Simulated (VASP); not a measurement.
Zn2N:

```
Zn N
1.0
     3.23900    0.00000    0.00000
    -1.61950    2.80506    0.00000
     0.00000    0.00000    4.68088
Zn N
2 1
Direct
  0.00000 0.00000 0.00000
  0.33333 0.66667 0.56925
  0.00000 0.00000 0.42481
```

```yaml
Program: VASP 6.6.1
Task: relaxation of cell and atoms
Functional: PBE
Potentials_or_basis: VASP PAW PBE potentials, release 64 (Zn, N)
Cutoff: 600 eV
k_mesh: 6 × 6 × 4
Occupations: gaussian, width 0.1 eV
Spin: no spin polarisation
```

At the start: pressure -0.4 GPa; volume 14.18 Å³/atom.

Q: Where does the relaxation end?

A: Over 27 steps the energy falls by 157.9 meV/atom and the volume is 14.52 Å³/atom (+2.4 %); space group P-6m2 (No. 187, to 0.05 Å).

The path:
```tsv
step	energy change (eV)	largest force (eV/Å)	pressure (GPa)	volume (Å³)
1	0.0000	0.6807	-0.37	42.53
2	-0.0526	0.5563	1.52	42.32
3	-0.0977	1.8403	7.17	41.59
4	-0.1061	1.3446	5.23	41.82
5	-0.1240	1.3590	5.10	41.96
6	-0.1775	1.4144	4.75	42.35
7	-0.2566	1.6499	3.36	43.09
8	-0.3227	2.0644	0.67	44.44
9	-0.4246	0.9816	-1.70	45.07
10	-0.4429	0.2402	-2.75	45.53
11	-0.4433	0.3405	-2.63	45.47
12	-0.4575	0.2666	-1.57	44.79
13	-0.4670	0.1807	-0.38	44.04
14	-0.4648	0.0529	2.29	42.56
15	-0.4697	0.1098	0.52	43.45
16	-0.4697	0.1012	0.56	43.38
17	-0.4717	0.0622	0.21	43.48
18	-0.4724	0.0525	0.03	43.56
19	-0.4725	0.1070	-0.37	43.70
20	-0.4727	0.0774	0.27	43.62
21	-0.4727	0.0898	-0.09	43.65
22	-0.4727	0.0836	0.00	43.63
23	-0.4730	0.0493	0.03	43.65
24	-0.4731	0.0454	-0.13	43.68
25	-0.4734	0.0408	-0.02	43.62
26	-0.4736	0.0402	0.30	43.50
27	-0.4737	0.0187	0.26	43.55
```

Final structure:
```yaml
crystal:
  lattice:
    - [3.52884, 0.00000, 0.00000]
    - [-1.76442, 3.05606, 0.00000]
    - [0.00000, 0.00000, 4.03817]
  atoms:
    - { symbol: Zn, position: [0.00000, 0.00000, 0.99856] }
    - { symbol: Zn, position: [0.33333, 0.66667, 0.49694] }
    - { symbol: N, position: [0.00000, 0.00000, 0.49856] }
```

Caveat: the k points lie up to 0.39 Å⁻¹ apart in the final cell.

Time and hardware: the PBE cell relaxation behind this (3 atoms in its input) needed 5.6 min on one MPI rank of AMD EPYC 7R13 (Zen 3). The command was `mpirun -np 1 vasp_std > vasp.out`. The host was shared with other jobs.
